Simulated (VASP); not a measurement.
# TlNiF4 (P4/mmm) in VASP: a series of runs

Aim: see how the results for TlNiF4 move with the level of theory and the settings. Levels: PBE, PBE+U. Tasks: single point.

Program: VASP 6.6.1. These are calculated values, not measurements. Logs are shortened: lines on timing, memory, paths and dates and some standing lists are left out, and cuts for length are marked.

## (1) The cell of the first run

It takes space group P4/mmm (No. 123, tetragonal). The conventional cell has a = 3.590 Å, b = 3.590 Å, c = 6.310 Å, α = 90.00°, β = 90.00°, γ = 90.00°. Within 3.8 Å of Tl (site symmetry 4/mmm) lie 16 F at 2.91 to 3.63 Å and 4 Tl at 3.59 Å. Within 2.3 Å of Ni (site symmetry 4/mmm) lie 6 F at 1.73 to 1.80 Å. F (site symmetry mmm) has 2 Ni at 1.80 Å within 2.4 Å. F (site symmetry 4mm) has 1 Ni at 1.73 Å within 2.3 Å.

## (2) Single point, PBE

INCAR

```
SYSTEM = TlNiF4
PREC     = Accurate       ! precision mode
ENCUT    = 520            ! plane-wave cutoff, eV
EDIFF    = 1E-7           ! SCF threshold, eV
ISMEAR   = -1             ! smearing method
SIGMA    = 0.1            ! smearing width, eV
LREAL    = .False.        ! projectors in reciprocal space
LASPH    = .True.         ! aspherical terms in the spheres
NELM     = 60             ! most SCF steps
ALGO     = Normal         ! electronic algorithm
ISIF     = 2              ! what is computed and relaxed
LWAVE    = .False.        ! write WAVECAR
LCHARG   = .True.         ! write CHGCAR
GGA      = PE             ! functional
LELF     = .True.         ! ELF
LVHAR    = .True.       
NBANDS   = 34             ! bands
```

KPOINTS

```
regular mesh
0
Gamma
  5 5 3
  0 0 0
```

POSCAR

```
TlNiF4
1.0
    3.5903086600      0.0000000000      0.0000000000
    0.0000000000      3.5903086600      0.0000000000
    0.0000000000      0.0000000000      6.3101947800
Tl Ni F
1 1 4
Direct
    0.5000000000      0.5000000000      0.5000000000
    0.0000000000      0.0000000000      0.0000000000
    0.5000000000      0.0000000000      0.0000000000
    0.0000000000      0.5000000000      0.0000000000
    0.0000000000      0.0000000000      0.2737000000
    0.0000000000      0.0000000000      0.7263000000
```

Potentials or basis: VASP PAW PBE potentials, release 64 (Tl_d, Ni, F).

Started as:

```console
cat potpaw_PBE.64/Tl_d/POTCAR potpaw_PBE.64/Ni/POTCAR potpaw_PBE.64/F/POTCAR > POTCAR
mpirun -np 1 vasp_std > vasp.out
```

OUTCAR:

```text
SYSTEM = TlNiF4
   PREC = Accurate
   ENCUT = 520
   EDIFF = 1E-7
   ISMEAR = -1
   LREAL = .False.
   LASPH = .True.
   NELM = 60
   ISIF = 2
   GGA = PE

 ion  position               nearest neighbor table
   1  0.500  0.500  0.500-   5 2.91   6 2.91   5 2.91   6 2.91   5 2.91   6 2.91   5 2.91   6 2.91

   2  0.000  0.000  0.000-   5 1.73   6 1.73   3 1.80   4 1.80   4 1.80   3 1.80
   3  0.500  0.000  0.000-   2 1.80   2 1.80
   4  0.000  0.500  0.000-   2 1.80   2 1.80
   5  0.000  0.000  0.274-   2 1.73   1 2.91   1 2.91   1 2.91   1 2.91
   6  0.000  0.000  0.726-   2 1.73   1 2.91   1 2.91   1 2.91   1 2.91

  LATTYP: Found a simple tetragonal cell.
 ALAT       =     3.5903086600
 C/A-ratio  =     1.7575633121

  Lattice vectors:

 A1 = (   3.5903086600,   0.0000000000,   0.0000000000)
 A2 = (   0.0000000000,   3.5903086600,   0.0000000000)
 A3 = (   0.0000000000,   0.0000000000,   6.3101947800)

Analysis of symmetry for initial positions (statically):
=====================================================================
 Subroutine PRICEL returns:
 Original cell was already a primitive cell.

 Routine SETGRP: Setting up the symmetry group for a
 simple tetragonal supercell.

 Subroutine GETGRP returns: Found 16 space group operations
 (whereof 16 operations were pure point group operations)
 out of a pool of 16 trial point group operations.

The static configuration has the point symmetry D_4h.

Analysis of symmetry for dynamics (positions and initial velocities):
=====================================================================
 Subroutine PRICEL returns:
 Original cell was already a primitive cell.

 Routine SETGRP: Setting up the symmetry group for a
 simple tetragonal supercell.

 Subroutine GETGRP returns: Found 16 space group operations
 (whereof 16 operations were pure point group operations)
 out of a pool of 16 trial point group operations.

The dynamic configuration has the point symmetry D_4h.

 Subroutine INISYM returns: Found 16 space group operations
 (whereof 16 operations are pure point group operations),
 and found     1 'primitive' translations

----------------------------------------------------------------------------------------

                                     Primitive cell

  volume of cell :      81.3404

  direct lattice vectors                    reciprocal lattice vectors
     3.590308660  0.000000000  0.000000000     0.278527585  0.000000000  0.000000000
     0.000000000  3.590308660  0.000000000     0.000000000  0.278527585  0.000000000
     0.000000000  0.000000000  6.310194780     0.000000000  0.000000000  0.158473714

  length of vectors
     3.590308660  3.590308660  6.310194780     0.278527585  0.278527585  0.158473714

  position of ions in fractional coordinates (direct lattice)
     0.500000000  0.500000000  0.500000000
     0.000000000  0.000000000  0.000000000
     0.500000000  0.000000000  0.000000000
     0.000000000  0.500000000  0.000000000
     0.000000000  0.000000000  0.273700000
     0.000000000  0.000000000  0.726300000

  ion indices of the primitive-cell ions
   primitive index   ion index
                 1           1
                 2           2
                 3           3
                 4           4
                 5           5
                 6           6

----------------------------------------------------------------------------------------

 KPOINTS: regular mesh

Automatic generation of k-mesh.
 Grid dimensions read from file:
 generate k-points for:    5    5    3

 Generating k-lattice:

  Cartesian coordinates                     Fractional coordinates (reciprocal lattice)
     0.055705517  0.000000000  0.000000000     0.200000000  0.000000000  0.000000000
     0.000000000  0.055705517  0.000000000     0.000000000  0.200000000  0.000000000
     0.000000000  0.000000000  0.052824571     0.000000000  0.000000000  0.333333333

  Length of vectors
     0.055705517  0.055705517  0.052824571

  Shift w.r.t. Gamma in fractional coordinates (k-lattice)
     0.000000000  0.000000000  0.000000000

 Subroutine IBZKPT returns following result:
 ===========================================

 Found     12 irreducible k-points:

 Following reciprocal coordinates:
            Coordinates               Weight
  0.000000  0.000000  0.000000      1.000000
  0.200000  0.000000  0.000000      4.000000
  0.400000  0.000000  0.000000      4.000000
  0.200000  0.200000  0.000000      4.000000
  0.400000  0.200000  0.000000      8.000000
  0.400000  0.400000  0.000000      4.000000
  0.000000  0.000000  0.333333      2.000000
  0.200000  0.000000  0.333333      8.000000
  0.400000  0.000000  0.333333      8.000000
  0.200000  0.200000  0.333333      8.000000
  0.400000  0.200000  0.333333     16.000000
  0.400000  0.400000  0.333333      8.000000
   k-points           NKPTS =     12   k-points in BZ     NKDIM =     12   number of bands    NBANDS=     34
   number of dos      NEDOS =    301   number of ions     NIONS =      6
   total plane-waves  NPLWV =  37632
   dimension x,y,z NGX =    28 NGY =   28 NGZ =   48
   dimension x,y,z NGXF=    56 NGYF=   56 NGZF=   96
   ions per type =               1   1   4
   NGX,Y,Z   is equivalent  to a cutoff of  12.97, 12.97, 12.65 a.u.
   NGXF,Y,Z  is equivalent  to a cutoff of  25.93, 25.93, 25.29 a.u.
 SYSTEM =  TlNiF4
   PREC   = accura    normal or accurate (medium, high low for compatibility)
   ISTART =      0    job   : 0-new  1-cont  2-samecut
   ICHARG =      2    charge: 1-file 2-atom 10-const
   ISPIN  =      1    spin polarized calculation?
   LNONCOLLINEAR =      F non collinear calculations
   LSORBIT =      F    spin-orbit coupling
   LASPH  =      T    aspherical Exc in radial PAW
   ENCUT  =  520.0 eV  38.22 Ry    6.18 a.u.   6.68  6.68 11.73*2*pi/ulx,y,z
   NELM   =     60;   NELMIN=  2; NELMDL= -5     # of ELM steps
   EDIFF  = 0.1E-06   stopping-criterion for ELM
   LREAL  =      F    real-space projection
   EDIFFG = 0.1E-05   stopping-criterion for IOM
   NSW    =      0    number of steps for IOM
   IBRION =     -1    ionic relax: 0-MD 1-quasi-New 2-CG
   NFREE  =      0    steps in history (QN), initial steepest desc. (CG)
   ISIF   =      2    stress and relaxation
   ISYM   =      2    0-nonsym 1-usesym 2-fastsym
   POTIM  = 0.5000    time-step for ionic-motion
   TEBEG  =    0.0;   TEEND  =   0.0 temperature during run
   PSTRESS=    0.0 pullay stress
   NELECT =      51.0000    total number of electrons
   NUPDOWN=      -1.0000    fix difference up-down
   EMIN   =  10.00;   EMAX   =-10.00  energy-range for DOS
   EFERMI =   0.00;   METHOD = LEGACY
   ISMEAR =    -1;   SIGMA  =   0.10  broadening in eV -4-tet -1-fermi 0-gaus
   EFERMI_NEDOS =   21; number of points for ismear=-14 and -15
   IALGO  =     38    algorithm
   IMIX   =      4    mixing-type and parameters
     AMIX     =   0.40;   BMIX     =  1.00
     AMIX_MAG =   1.60;   BMIX_MAG =  1.00
  volume/ion in A,a.u.               =      13.56        91.49
  Fermi-wavevector in a.u.,A,eV,Ry     =   1.401187  2.647860 26.712660  1.963325
  Thomas-Fermi vector in A             =   2.524073
   LORBIT       =      0    0 simple, 1 ext, 2 COOP (PROOUT), +10 PAW based schemes
   GGA     = PE    functional components
[... 5 lines left out ...]
 non-spin polarized calculation
  energy-cutoff  :      520.00
  volume of cell :       81.34
 maximum number of plane-waves:      2207
 NGX is ok and might be reduce to    28
   NGX = 13   NGY = 13   NGZ = 23

 number of electron      51.0000036 magnetization

 Free energy of the ion-electron system (eV)
  ---------------------------------------------------
  ext. energy  EPLUGINS =         0.00000000
  ---------------------------------------------------
  free energy    TOTEN  =       -24.39377273 eV

  energy without entropy =      -24.34850228  energy(sigma->0) =      -24.37113750

 E-fermi :   2.9802     XC(G=0): -10.0291

 val. band max:        2.9596828256   @ k =   0.2000   0.2000   0.3333
 cond. band min:       3.1598504668   @ k =   0.4000   0.2000   0.0000
 fundamental gap:      0.2001676412
 Fermi energy:         2.9802000837

 k-point     1 :       0.0000    0.0000    0.0000
  band No.  band energies     occupation
      1     -21.2099      2.00000
      2     -20.1125      2.00000
      3     -19.9285      2.00000
      4     -19.8761      2.00000
      5      -7.4609      2.00000
      6      -7.3000      2.00000
[... 26 lines left out ...]
     33      15.4336      0.00000
     34      16.9862      0.00000

 k-point     2 :       0.2000    0.0000    0.0000
  band No.  band energies     occupation
      1     -21.0823      2.00000
      2     -20.1486      2.00000
      3     -19.9303      2.00000
      4     -19.8669      2.00000
      5      -7.4033      2.00000
      6      -7.2285      2.00000
[... 26 lines left out ...]
     33      16.2057      0.00000
     34      16.6310      0.00000

 k-point     3 :       0.4000    0.0000    0.0000
  band No.  band energies     occupation
      1     -20.8198      2.00000
      2     -20.2621      2.00000
      3     -19.9299      2.00000
      4     -19.8514      2.00000
      5      -7.3598      2.00000
      6      -7.1794      2.00000
[... 26 lines left out ...]
     33      15.6233      0.00000
     34      16.5892      0.00000
[... 260 lines left out ...]
 k-point    11 :       0.4000    0.2000    0.3333
  band No.  band energies     occupation
      1     -20.6841      2.00000
      2     -20.2543      2.00000
      3     -19.9413      2.00000
      4     -19.8764      2.00000
      5      -7.2339      2.00000
      6      -7.2210      2.00000
[... 26 lines left out ...]
     33      16.5317      0.00000
     34      16.7249      0.00000

 k-point    12 :       0.4000    0.4000    0.3333
  band No.  band energies     occupation
      1     -20.4247      2.00000
      2     -20.2557      2.00000
      3     -20.0129      2.00000
      4     -19.8798      2.00000
      5      -7.2943      2.00000
      6      -7.2290      2.00000
[... 26 lines left out ...]
     33      15.1053      0.00000
     34      15.4935      0.00000

------------------------ aborting loop because EDIFF is reached ----------------------------------------

  FORCE on cell =-STRESS in cart. coord.  units (eV):
  Direction    XX          YY          ZZ          XY          YZ          ZX
  --------------------------------------------------------------------------------------
  -------------------------------------------------------------------------------------
  Total        8.3419926      8.3419926      8.7270956      0.0000000      0.0000000      0.0000000
  in kB      164.3138027    164.3138027    171.8992481      0.0000000      0.0000000      0.0000000
  external PRESSURE =     166.8422845 kB  Pullay stress =       0.0000000 kB

 VOLUME and BASIS-vectors are now :
 -----------------------------------------------------------------------------
  energy-cutoff  :      520.00
  volume of cell :       81.34
      direct lattice vectors                 reciprocal lattice vectors
     3.590308660  0.000000000  0.000000000     0.278527585  0.000000000  0.000000000
     0.000000000  3.590308660  0.000000000     0.000000000  0.278527585  0.000000000
     0.000000000  0.000000000  6.310194780     0.000000000  0.000000000  0.158473714

 POSITION                                       TOTAL-FORCE (eV/Angst)
 -----------------------------------------------------------------------------------
      1.79515      1.79515      3.15510         0.000000     -0.000000      0.000000
      0.00000      0.00000      0.00000         0.000000     -0.000000      0.000000
      1.79515      0.00000      0.00000         0.000000     -0.000000      0.000000
      0.00000      1.79515      0.00000         0.000000     -0.000000      0.000000
      0.00000      0.00000      1.72710        -0.000000      0.000000      2.511799
      0.00000      0.00000      4.58309         0.000000     -0.000000     -2.511799
 -----------------------------------------------------------------------------------
    total drift:                                0.000000      0.000000     -0.000000

  FREE ENERGIE OF THE ION-ELECTRON SYSTEM (eV)
  ---------------------------------------------------
  free  energy   TOTEN  =       -24.3937727274 eV

  energy  without entropy=      -24.3485022772  energy(sigma->0) =      -24.37113750
```

Run time: 54 s. Hardware: 1 thread of AMD EPYC 7R43 (Zen 3), shared host; peak memory 0.17 GiB.

Results:

```yaml
Free_energy: -24.3938 eV
Pressure: 16.7 GPa
Largest_force: 2.512 eV/Å
```

Forces on the atoms (eV/Å):
```
Tl   0.000  0.000  0.000
Ni   0.000  0.000  0.000
F    0.000  0.000  0.000
F    0.000  0.000  0.000
F    0.000  0.000  2.512
F    0.000  0.000 -2.512
```

Stress tensor (GPa, compression positive):
```
16.43  0.00  0.00
 0.00 16.43  0.00
 0.00  0.00 17.19
```

Caveat: spin-orbit coupling is left out, which moves the levels of the heavy elements; an odd number of electrons without spin polarisation forces a metal; a magnetic or distorted state may lie lower; the run has no spin polarisation; semilocal functionals often make such compounds metallic where correlation or magnetic order opens a gap, which also shifts bond lengths. With open d or f shells a metallic result of PBE can be an artefact of self-interaction; +U or a hybrid may open a gap.

## (3) Single point, PBE

INCAR

```
PREC = Accurate ; ENCUT = 520
EDIFF = 1E-6 ; ISMEAR = -1
SIGMA = 0.1 ; LREAL = F
LASPH = T ; NELM = 60
ALGO = Normal ; ISIF = 2
LWAVE = F ; LCHARG = T
GGA = PE ; LELF = T
LVHAR = T ; NBANDS = 34
```

KPOINTS

```
regular mesh
0
Gamma
  5 5 3
```

POSCAR is that of step 2.

Potentials or basis: VASP PAW PBE potentials, release 64 (Tl_d, Ni, F).

Started as:

```console
cat potpaw_PBE.64/Tl_d/POTCAR potpaw_PBE.64/Ni/POTCAR potpaw_PBE.64/F/POTCAR > POTCAR
mpirun -np 1 vasp_std > vasp.out
```

Run time: 63 s. Hardware: 1 thread of AMD EPYC 7R43 (Zen 3), shared host; peak memory 0.17 GiB.

The run converged. Its results:

```yaml
Free_energy: -24.3938 eV
Pressure: 16.7 GPa
Largest_force: 2.512 eV/Å
```

Forces in eV/Å, atoms in the order of the input:
```
Tl   0.000  0.000  0.000
Ni   0.000  0.000  0.000
F    0.000  0.000  0.000
F    0.000  0.000  0.000
F    0.000  0.000  2.512
F    0.000  0.000 -2.512
```

Stress tensor (GPa, compression positive):
```
16.43  0.00  0.00
 0.00 16.43  0.00
 0.00  0.00 17.19
```

Levels at points of the mesh, in eV from the Fermi level:
```csv
k point,band 23,band 24,band 25,band 26,band 27,band 28,band 29,band 30
"(0.00, 0.00, 0.00)",-2.38,-1.47,-1.46,-1.46,-0.11,3.95,8.19,8.42
```

Caveat: spin-orbit coupling is left out, which moves the levels of the heavy elements; an odd number of electrons without spin polarisation forces a metal; a magnetic or distorted state may lie lower; the run has no spin polarisation; semilocal functionals often make such compounds metallic where correlation or magnetic order opens a gap, which also shifts bond lengths.

(Part 1 of 2 ends here.)
